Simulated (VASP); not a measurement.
# Cd (P6_3/mmc) in VASP: further runs, part 2 of 2

VASP 6.6.1.

## (4) Single point, PBEsol (strain along c alone, the other axes held: +6.0 %)

Input file INCAR:

```
PREC = Accurate
ENCUT = 630
EDIFF = 1E-6
ISMEAR = 0
SIGMA = 0.1
LREAL = F
LASPH = T
NELM = 120
ALGO = Normal
ISIF = 2
LWAVE = F
LCHARG = T
GGA = PS
LELF = T
LVHAR = T
NBANDS = 27
GGA_COMPAT = F
```

Input file KPOINTS:

```
Automatic mesh
0
Gamma
  24 24 10
```

Input file POSCAR:

```
Cd
1.0
    2.9442134660      0.0000000000      0.0000000000
   -1.4721067330      2.5497636557      0.0000000000
    0.0000000000      0.0000000000      5.9469326872
Cd
2
Direct
    0.3333333333      0.6666666667      0.2500000000
    0.6666666667      0.3333333333      0.7500000000
```

Potentials or basis: VASP PAW PBE potentials, release 64 (Cd_sv_GW).

On the command line:

```bash
$ cat potpaw_PBE.64/Cd_sv_GW/POTCAR > POTCAR
$ mpirun -np 1 vasp_std > vasp.out
```

OUTCAR:

```text
PREC = Accurate
   ENCUT = 630
   EDIFF = 1E-6
   ISMEAR = 0
   LREAL = F
   LASPH = T
   NELM = 120
   ISIF = 2
   GGA = PS

 ion  position               nearest neighbor table
   1  0.333  0.667  0.250-
   2  0.667  0.333  0.750-

  LATTYP: Found a hexagonal cell.
 ALAT       =     2.9442134660
 C/A-ratio  =     2.0198714379

  Lattice vectors:

 A1 = (   2.9442134660,   0.0000000000,   0.0000000000)
 A2 = (  -1.4721067330,   2.5497636557,   0.0000000000)
 A3 = (   0.0000000000,   0.0000000000,   5.9469326872)

Analysis of symmetry for initial positions (statically):
=====================================================================
 Subroutine PRICEL returns:
 Original cell was already a primitive cell.

 Routine SETGRP: Setting up the symmetry group for a
 hexagonal supercell.

 Subroutine GETGRP returns: Found 24 space group operations
 (whereof 12 operations were pure point group operations)
 out of a pool of 24 trial point group operations.

The static configuration has the point symmetry D_3d.
 The point group associated with its full space group is D_6h.

Analysis of symmetry for dynamics (positions and initial velocities):
=====================================================================
 Subroutine PRICEL returns:
 Original cell was already a primitive cell.

 Routine SETGRP: Setting up the symmetry group for a
 hexagonal supercell.

 Subroutine GETGRP returns: Found 24 space group operations
 (whereof 12 operations were pure point group operations)
 out of a pool of 24 trial point group operations.

The dynamic configuration has the point symmetry D_3d.
 The point group associated with its full space group is D_6h.

 Subroutine INISYM returns: Found 24 space group operations
 (whereof 12 operations are pure point group operations),
 and found     1 'primitive' translations

[... 110 lines left out ...]
   EFERMI_NEDOS =   21; number of points for ismear=-14 and -15
   IALGO  =     38    algorithm
   IMIX   =      4    mixing-type and parameters
     AMIX     =   0.40;   BMIX     =  1.00
     AMIX_MAG =   1.60;   BMIX_MAG =  1.00
  volume/ion in A,a.u.               =      22.32       150.64
  Fermi-wavevector in a.u.,A,eV,Ry     =   1.578244  2.982448 33.890117  2.490853
  Thomas-Fermi vector in A             =   2.678804
   LORBIT       =      0    0 simple, 1 ext, 2 COOP (PROOUT), +10 PAW based schemes
   GGA     = PS    functional components
   LHFCALC =     F    Hartree Fock is set to
   AEXX    =    0.0000 exact exchange contribution
   IVDW    =     0    specifies the selected vdW correction
   LEPSILON=     F    determine dielectric tensor
   LRPA    =     F    only Hartree local field effects (RPA)
 non-spin polarized calculation
 Gauss-broadening in eV      SIGMA  =   0.10
  energy-cutoff  :      630.00
  volume of cell :       44.64
 maximum number of plane-waves:      1632
   NGX = 13   NGY = 13   NGZ = 25

 number of electron      39.9999963 magnetization

 Free energy of the ion-electron system (eV)
  ---------------------------------------------------
  ext. energy  EPLUGINS =         0.00000000
  ---------------------------------------------------
  free energy    TOTEN  =        -2.49084704 eV

  energy without entropy =       -2.48846450  energy(sigma->0) =       -2.48965577

 E-fermi :   5.9508     XC(G=0): -11.2784

 val. band max:        5.9472001316   @ k =   0.3750   0.2500   0.3000
 cond. band min:       5.9540649685   @ k =   0.3750   0.1667   0.0000
 fundamental gap:      0.0068648369
 Fermi energy:         5.9508445261

 k-point     1 :       0.0000    0.0000    0.0000
  band No.  band energies     occupation
      1     -96.9563      2.00000
      2     -96.9557      2.00000
      3     -58.0330      2.00000
      4     -58.0214      2.00000
      5     -57.9933      2.00000
      6     -57.9933      2.00000
[... 709 lines left out ...]
     26      18.1432      0.00000
     27      19.0928      0.00000

 [... further k-points ...]

------------------------ aborting loop because EDIFF is reached ----------------------------------------

  FORCE on cell =-STRESS in cart. coord.  units (eV):
  Direction    XX          YY          ZZ          XY          YZ          ZX
  --------------------------------------------------------------------------------------
  -------------------------------------------------------------------------------------
  Total       -0.4430084     -0.4430084     -0.9355081     -0.0000000      0.0000000      0.0000000
  in kB      -15.8986519    -15.8986519    -33.5734442     -0.0000000      0.0000000      0.0000000
  external PRESSURE =     -21.7902494 kB  Pullay stress =       0.0000000 kB

 VOLUME and BASIS-vectors are now :
 -----------------------------------------------------------------------------
  energy-cutoff  :      630.00
  volume of cell :       44.64
      direct lattice vectors                 reciprocal lattice vectors
     2.944213466  0.000000000  0.000000000     0.339649285  0.196096606  0.000000000
    -1.472106733  2.549763656  0.000000000     0.000000000  0.392193213  0.000000000
     0.000000000  0.000000000  5.946932687     0.000000000  0.000000000  0.168153913

 POSITION                                       TOTAL-FORCE (eV/Angst)
 -----------------------------------------------------------------------------------
     -0.00000      1.69984      1.48673         0.000000     -0.000000     -0.000000
      1.47211      0.84992      4.46020         0.000000      0.000000      0.000000
 -----------------------------------------------------------------------------------
    total drift:                               -0.000000      0.000000      0.000000

  FREE ENERGIE OF THE ION-ELECTRON SYSTEM (eV)
  ---------------------------------------------------
  free  energy   TOTEN  =        -2.4908470353 eV

  energy  without entropy=       -2.4884644967  energy(sigma->0) =       -2.48965577
```

stdout:

```text
POSCAR found type information on POSCAR Cd
 POSCAR found :  1 types and       2 ions
 scaLAPACK will be used
 -----------------------------------------------------------------------------
|                                                                             |
|                                                                             |
|     You enforced a specific xc type in the INCAR file but a different       |
|     I HOPE YOU KNOW WHAT YOU ARE DOING!                                     |
|                                                                             |
 -----------------------------------------------------------------------------

 LDA part: xc-table for (Slater+PW92), standard interpolation
 POSCAR, INCAR and KPOINTS ok, starting setup
 FFT: planning ... GRIDC
 FFT: planning ... GRID_SOFT
 FFT: planning ... GRID
 WAVECAR not read
 entering main loop
```

Run time: 2.8 min. Hardware: 1 thread of Intel Xeon 6975P-C (Granite Rapids), shared host; peak memory 0.62 GiB.

What came out:

* Free energy: -2.4908 eV
* Pressure: -2.2 GPa
* Band gap on the k mesh: zero (bands 20 and 21 overlap by 4.65 eV)

Caveat: the cell differs from its parent crystal (strain along c alone, the other axes held: +6.0 %); the PAW data sets were made with another functional, which shifts forces and pressure a little.

## (5) Single point, PBEsol

This run uses another cell than the first one, of 21.06 Å³/atom.

Input file INCAR:

```
PREC = Accurate
ENCUT = 500
EDIFF = 1E-6
ISMEAR = 0
SIGMA = 0.1
LREAL = F
LASPH = T
NELM = 120
ALGO = Normal
ISIF = 2
LWAVE = F
LCHARG = F
GGA = PS
NBANDS = 19
GGA_COMPAT = F
```

Input file KPOINTS:

```
Automatic mesh
0
Gamma
  18 18 8
```

Input file POSCAR:

```
Cd
1.0
    2.9442160644      0.0000000000      0.0000000000
   -1.4721080322      2.5497659060      0.0000000000
    0.0000000000      0.0000000000      5.6103021285
Cd
2
Direct
    0.3333333333      0.6666666667      0.2500000000
    0.6666666667      0.3333333333      0.7500000000
```

Potentials or basis: VASP PAW PBE potentials, release 64 (Cd).

On the command line:

```bash
$ cat potpaw_PBE.64/Cd/POTCAR > POTCAR
$ mpirun -np 1 vasp_std > vasp.out
```

Run time: 1.7 min. Hardware: 1 thread of Intel Xeon 8481C, shared host; peak memory 0.24 GiB.

The run converged. Its results:

```yaml
Free_energy: -2.4011 eV
Pressure: 0.4 GPa
Band_gap_on_the_k_mesh: zero (bands 12 and 13 overlap by 4.74 eV)
```

Stress tensor (GPa, compression positive):
```
0.47 0.00 0.00
0.00 0.47 0.00
0.00 0.00 0.23
```

Levels at points of the mesh, in eV from the Fermi level:
```csv
k point,band 9,band 10,band 11,band 12,band 13,band 14,band 15,band 16
"(0.00, 0.00, 0.00)",-8.77,-8.51,-8.51,-3.30,-3.21,10.34,14.57,14.80
"(0.50, 0.00, 0.00)",-8.23,-8.20,-2.48,-1.90,1.88,2.95,3.18,5.22
"(0.00, 0.00, 0.50)",-8.63,-8.63,-7.62,-7.62,3.52,3.52,14.91,14.91
"(0.50, 0.00, 0.50)",-8.21,-8.21,-1.70,-1.70,0.09,0.09,8.00,8.00
```

Caveat: the PAW data sets were made with another functional, which shifts forces and pressure a little.

## (6) Overview

| task | potentials or basis | cell | k mesh | cutoff (eV) | gap on the mesh (eV) | pressure (GPa) |
| --- | --- | --- | --- | --- | --- | --- |
| single point | VASP PAW PBE potentials, release 64 (Cd) | a = 3.121, b = 3.121, c = 5.408 Å, angles 90.0, 90.0, 120.0°, 2 atoms | 24 × 24 × 10 | 520 | none | -4.0 |
| relaxation of cell and atoms | VASP PAW PBE potentials, release 64 (Cd) | relaxed from a = 2.979, b = 2.979, c = 5.618 Å, angles 90.0, 90.0, 120.0°, 2 atoms | 18 × 18 × 8 | 600 | none | 0.0 |
| single point | VASP PAW PBE potentials, release 64 (Cd_sv_GW) | a = 2.944, b = 2.944, c = 5.947 Å, angles 90.0, 90.0, 120.0°, 2 atoms | 24 × 24 × 10 | 630 | none | -2.2 |
| single point | VASP PAW PBE potentials, release 64 (Cd) | a = 2.944, b = 2.944, c = 5.610 Å, angles 90.0, 90.0, 120.0°, 2 atoms | 18 × 18 × 8 | 500 | none | 0.4 |

Alike in all rows: level PBEsol; no spin polarisation; smearing gaussian 0.1 eV.

Caveats: the PAW data sets were made with another functional, which shifts forces and pressure a little; the cell stands under tension (at least some runs).

Total energies depend on the potentials used, so only differences within one code and one set of settings carry meaning.

The gap in the log of VASP goes by the Fermi energy; the results here count the filled bands.